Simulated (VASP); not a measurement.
Runs of VASP 6.6.1 on AcSiOs. The structure is that of space group P-6m2 (No. 187), or close to it. The cells are those of the table. 

```tsv
task	cell	cutoff (eV)	gap on the mesh (eV)	pressure (GPa)
single point	a = 4.333, b = 4.333, c = 5.323 Å, angles 90.0, 90.0, 120.0°, 3 atoms	520	none	(a)
relaxation of shape and atoms at fixed volume	relaxed from a = 4.527, b = 4.527, c = 4.876 Å, angles 90.0, 90.0, 120.0°, 3 atoms	600	none	-15.8
relaxation of shape and atoms at fixed volume	relaxed from a = 4.113, b = 4.113, c = 4.654 Å, angles 90.0, 90.0, 120.0°, 3 atoms	600	none	-0.1
single point	a = 4.135, b = 4.135, c = 4.604 Å, angles 90.0, 90.0, 120.0°, 3 atoms	520	none	0.1
```

Alike in all rows: level PBEsol; potentials or basis VASP PAW PBE potentials, release 64 (Ac, Os, Si); no spin polarisation; k mesh 6 × 6 × 4; smearing gaussian 0.05 eV.

Q: Fill in the values left out.

A: (a) -15.7.

Caveats: the PAW data sets were made with another functional, which shifts forces and pressure a little; spin-orbit coupling is left out, which moves the levels of the heavy elements; the cell stands under tension (at least some runs).

A k mesh can miss the band edges, and the runs leave out spin-orbit coupling on Ac, Os.

A gap of «none» marks levels without a gap at the run's occupations.

Wall time of the runs with 3 atoms in the input: PBEsol single point (2 runs), 26 to 36 s each; PBEsol cell relaxation (2 runs), 79 s to 1.8 min each. They ran on one MPI rank of AMD EPYC 7R13 (Zen 3). Launch command: `mpirun -np 1 vasp_std > vasp.out`. The times give a sense of scale, and aren't a controlled comparison. The hosts were shared with other jobs.
